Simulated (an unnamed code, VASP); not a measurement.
One calculation of Sc2Al, two programs

Contents of INCAR:

```
  ALGO = Normal
  EDIFF = 1E-6
  ENCUT = 520
  GGA = PS
  ISIF = 2
  ISMEAR = 0
  LASPH = True
  LCHARG = True
  LELF = True
  LREAL = False
  LVHAR = True
  LWAVE = False
  NBANDS = 34
  NELM = 80
  PREC = Accurate
  SIGMA = 0.1
```

KPOINTS

```
k-points
0
Gamma
  2 2 1
```

The input POSCAR:

```
Sc2Al
1.0
    4.8975982271     -0.0366055545     -0.0507007564
   -2.4805004536      4.2613745402      0.0154381728
   -0.0638490692     -0.0144138432      6.1747536439
Sc Al
4 2
Direct
    0.0011442837     -0.0220988435     -0.0005929822
    0.0200119774      0.0055233594      0.4920684052
    0.3284685611      0.6788900254      0.7567703594
    0.6601932642      0.3298386481      0.2615353841
    0.3262094397      0.6574383080      0.2443870971
    0.6627271114      0.3065041705      0.7347099420
```

Input for the unnamed code:

```yaml
crystal:
  lattice:
    - [4.8975982271, -0.0366055545, -0.0507007564]
    - [-2.4805004536, 4.2613745402, 0.0154381728]
    - [-0.0638490692, -0.0144138432, 6.1747536439]
  atoms:
    - { symbol: Sc, position: [0.0011442837, -0.0220988435, -0.0005929822] }
    - { symbol: Sc, position: [0.0200119774, 0.0055233594, 0.4920684052] }
    - { symbol: Sc, position: [0.3284685611, 0.6788900254, 0.7567703594] }
    - { symbol: Sc, position: [0.6601932642, 0.3298386481, 0.2615353841] }
    - { symbol: Al, position: [0.3262094397, 0.657438308, 0.2443870971] }
    - { symbol: Al, position: [0.6627271114, 0.3065041705, 0.734709942] }
basis:
  ecutwfc: 420
kpoints:
  mp_grid: { grid: [2, 2, 1] }
hamiltonian:
  xc: pbesol
scf:
  occupations: { method: gaussian, width: 0.1 }
output:
  forces: true
  stress: true
  eigenvalues: true
```

Change from the starting cell: kmesh displaced: [2, 2, 1] Gamma-centred.

Alike in both runs: task single point; functional PBEsol; k mesh 2 × 2 × 1; occupations gaussian, width 0.1 eV; no spin polarisation.

|  | VASP | unnamed code |
| --- | --- | --- |
| version | VASP 6.6.1 | unnamed code |
| potentials or method | VASP PAW PBE potentials, release 64 (Sc_sv, Al), cutoff 520 eV | scalar-relativistic, plane waves, PAW |
| valence electrons in the cell | 50 | 50 |

The unnamed code gave:

- gap on the k mesh at the Fermi level (eV): 0.04
- least direct gap on the mesh (eV): 0.04
- pressure (GPa): -0.4
- traceless stress, the component that is largest in VASP (GPa): 1.84
- rms of the force components (eV/Å): 0.406

Task: What did VASP give for the same quantities?

Result: gap on the k mesh at the Fermi level (eV): 0.04; least direct gap on the mesh (eV): 0.04; pressure (GPa): -0.3; traceless stress, the component that is largest in VASP (GPa): 1.81; rms of the force components (eV/Å): 0.408.

VASP's potentials were made for PBE, not for PBEsol. Atom by atom the forces differ by 0.002 eV/Å (rms over components).

The k mesh is coarse, so the values compare programs but aren't converged.

Cost of the runs:

|  | unnamed code | VASP |
| --- | --- | --- |
| wall time | 1.9 s | not given |
| run on | 1 thread | 1 core |
| processor | Intel Xeon Platinum 8259CL (Skylake/Cascade Lake) | Intel Xeon Platinum 8259CL (Skylake/Cascade Lake) |
| launch command | `dft run input.yaml --threads 1 --pin off --max-ram 2560MiB --backend cpu --events-out ev --progress --plain --runs-dir out` | `mpirun -np 1 vasp_std > vasp.out` |

Each time is that of a single run on a host shared with other jobs, which can slow it. A time includes anything else that the run computed. The unnamed code was a development build. These times show the scale of the cost.
